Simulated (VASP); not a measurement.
# O3F2 (Pn-3m) in VASP: a series of runs, part 2 of 2

VASP 6.6.1. Earlier steps stand in the parts before.

### Step 4. Single point, PBE

This run uses another cell than the first one, of 10.59 Å³/atom.

INCAR reads:

```
SYSTEM = O3F2
ALGO = Normal ; EDIFF = 1E-6
ENCUT = 520 ; GGA = PE
ISIF = 2 ; ISMEAR = -1
LASPH = .TRUE. ; LCHARG = .FALSE.
LREAL = .FALSE. ; LWAVE = .FALSE.
NBANDS = 43 ; NELM = 80
PREC = Accurate ; SIGMA = 0.06122561905347299
```

KPOINTS reads:

```
k-points
0
G
  12 12 12
  0 0 0
```

POSCAR reads:

```
O3F2
1.0
    4.7308191500      0.0000000000      0.0000000000
    0.0000000000      4.7308191500      0.0000000000
    0.0000000000      0.0000000000      4.7308191500
F O
4 6
Direct
    0.2500000000      0.2500000000      0.2500000000
    0.7500000000      0.7500000000      0.2500000000
    0.7500000000      0.2500000000      0.7500000000
    0.2500000000      0.7500000000      0.7500000000
    0.5000000000      0.0000000000      0.0000000000
    0.0000000000      0.5000000000      0.0000000000
    0.0000000000      0.0000000000      0.5000000000
    0.5000000000      0.5000000000      0.0000000000
    0.5000000000      0.0000000000      0.5000000000
    0.0000000000      0.5000000000      0.5000000000
```

Potentials or basis: VASP PAW PBE potentials, release 64 (F, O).

Command:

```bash
$ cat potpaw_PBE.64/F/POTCAR potpaw_PBE.64/O/POTCAR > POTCAR
$ mpirun -np 1 vasp_std > vasp.out
```

OUTCAR:

```text
SYSTEM = O3F2
   EDIFF = 1E-6
   ENCUT = 520
   GGA = PE
   ISIF = 2
   ISMEAR = -1
   LASPH = .TRUE.
   LREAL = .FALSE.
   NELM = 80
   PREC = Accurate

 ion  position               nearest neighbor table
   1  0.250  0.250  0.250-
   2  0.750  0.750  0.250-
   3  0.750  0.250  0.750-
   4  0.250  0.750  0.750-
   5  0.500  0.000  0.000-
   6  0.000  0.500  0.000-
   7  0.000  0.000  0.500-
   8  0.500  0.500  0.000-
   9  0.500  0.000  0.500-
  10  0.000  0.500  0.500-

  LATTYP: Found a simple cubic cell.
 ALAT       =     4.7308191500

  Lattice vectors:

 A1 = (   4.7308191500,   0.0000000000,   0.0000000000)
 A2 = (   0.0000000000,   4.7308191500,   0.0000000000)
 A3 = (   0.0000000000,   0.0000000000,   4.7308191500)

Analysis of symmetry for initial positions (statically):
[... 196 lines left out ...]
 Fermi energy:        -0.8766103635

 k-point     1 :       0.0000    0.0000    0.0000
  band No.  band energies     occupation
      1     -24.2586      2.00000
      2     -23.4111      2.00000
      3     -23.4111      2.00000
      4     -23.4111      2.00000
      5     -18.4839      2.00000
      6     -18.4839      2.00000
[... 1093 lines left out ...]
     42      11.5784      0.00000
     43      13.0007      0.00000

 [... further k-points ...]

------------------------ aborting loop because EDIFF is reached ----------------------------------------

  FORCE on cell =-STRESS in cart. coord.  units (eV):
  Direction    XX          YY          ZZ          XY          YZ          ZX
  --------------------------------------------------------------------------------------
  -------------------------------------------------------------------------------------
  Total        3.3967579      3.3967579      3.3967579      0.0000000      0.0000000     -0.0000000
  in kB       51.4003570     51.4003570     51.4003570      0.0000000      0.0000000     -0.0000000
  external PRESSURE =      51.4003570 kB  Pullay stress =       0.0000000 kB

 VOLUME and BASIS-vectors are now :
 -----------------------------------------------------------------------------
  energy-cutoff  :      520.00
  volume of cell :      105.88
      direct lattice vectors                 reciprocal lattice vectors
     4.730819150  0.000000000  0.000000000     0.211379883  0.000000000  0.000000000
     0.000000000  4.730819150  0.000000000     0.000000000  0.211379883  0.000000000
     0.000000000  0.000000000  4.730819150     0.000000000  0.000000000  0.211379883

 POSITION                                       TOTAL-FORCE (eV/Angst)
 -----------------------------------------------------------------------------------
      1.18270      1.18270      1.18270        -0.000000     -0.000000      0.000000
      3.54811      3.54811      1.18270        -0.000000     -0.000000      0.000000
      3.54811      1.18270      3.54811         0.000000      0.000000     -0.000000
      1.18270      3.54811      3.54811         0.000000      0.000000      0.000000
      2.36541      0.00000      0.00000         0.000000      0.000000     -0.000000
      0.00000      2.36541      0.00000         0.000000     -0.000000     -0.000000
      0.00000      0.00000      2.36541         0.000000      0.000000     -0.000000
      2.36541      2.36541      0.00000         0.000000     -0.000000     -0.000000
      2.36541      0.00000      2.36541         0.000000      0.000000     -0.000000
      0.00000      2.36541      2.36541         0.000000     -0.000000      0.000000
 -----------------------------------------------------------------------------------
    total drift:                               -0.000000      0.000000     -0.000000

  FREE ENERGIE OF THE ION-ELECTRON SYSTEM (eV)
  ---------------------------------------------------
  free  energy   TOTEN  =       -17.3062724144 eV

  energy  without entropy=      -17.1479779338  energy(sigma->0) =      -17.22712517
```

Run time: 3.3 min. Hardware: 1 thread of Intel Xeon Platinum 8259CL at 2.50GHz (Skylake/Cascade Lake), shared host; peak memory 0.37 GiB.

Results:

```
Free energy            : -17.3063 eV
Pressure               : 5.1 GPa
Band gap on the k mesh : zero (bands 32 and 33 overlap by 0.36 eV)
```

Caveat: the cell stands under pressure.

### Step 5. Single point, PBE

This run uses another cell than the first one, of 10.81 Å³/atom.

INCAR reads:

```
PREC     = Accurate       # precision mode
ENCUT    = 520            # plane-wave cutoff, eV
EDIFF    = 1E-6           # SCF threshold, eV
ISMEAR   = -1             # smearing method
SIGMA    = 0.06122561905347299 # smearing width, eV
LREAL    = F              # projectors in reciprocal space
LASPH    = T              # aspherical terms in the spheres
NELM     = 100            # most SCF steps
ALGO     = Normal         # electronic algorithm
ISIF     = 2              # what is computed and relaxed
LWAVE    = F              # write WAVECAR
LCHARG   = F              # write CHGCAR
GGA      = PE             # functional
NBANDS   = 43             # bands
```

KPOINTS reads:

```
regular mesh
0
Gamma
  12 12 12
```

Edit POSCAR of step 4 so:

```diff
@@ -2,5 +2,5 @@
 1.0
-    4.7308191500      0.0000000000      0.0000000000
-    0.0000000000      4.7308191500      0.0000000000
-    0.0000000000      0.0000000000      4.7308191500
+    4.7641358755      0.0000000000      0.0000000000
+    0.0000000000      4.7641358755      0.0000000000
+    0.0000000000      0.0000000000      4.7641358755
 F O
```

Command:

```bash
$ cat potpaw_PBE.64/F/POTCAR potpaw_PBE.64/O/POTCAR > POTCAR
$ mpirun -np 1 vasp_std > vasp.out
```

Run time: 3.5 min. Hardware: 1 thread of Intel Xeon Platinum 8259CL at 2.50GHz (Skylake/Cascade Lake), shared host; peak memory 0.37 GiB.

The run converged. Its results:

| Property | Result |
| --- | --- |
| Free energy | -17.3710 eV |
| Pressure | 3.0 GPa |
| Band gap on the k mesh | zero (bands 32 and 33 overlap by 0.35 eV) |

Levels at points of the mesh, in eV from the Fermi level:
```csv
k point,band 30,band 31,band 32,band 33,band 34,band 35
"(0.00, 0.00, 0.00)",0.10,0.10,0.24,0.24,0.24,0.47
"(0.50, 0.00, 0.00)",-0.22,-0.22,-0.22,-0.09,-0.09,0.15
"(0.50, 0.50, 0.00)",-0.76,-0.30,-0.30,-0.10,-0.10,0.16
"(0.50, 0.50, 0.50)",-1.33,-1.33,0.14,0.14,0.14,0.29
```

Caveat: the cell stands under pressure.

### Step 6. Summary

```csv
cell,gap on the mesh (eV),pressure (GPa)
"a = 4.829 Å, 10 atoms",none,-0.5
"a = 4.731 Å, 10 atoms",none,5.1
"a = 4.764 Å, 10 atoms",none,3.0
```

Alike in all rows: task single point; level PBE; potentials or basis VASP PAW PBE potentials, release 64 (F, O); no spin polarisation; k mesh 12 × 12 × 12; cutoff (eV) 520; smearing fermi-dirac 0.0612256 eV.

Caveats: the cell stands under pressure (at least some runs).

Absolute energies hang on the potentials; compare differences alone.
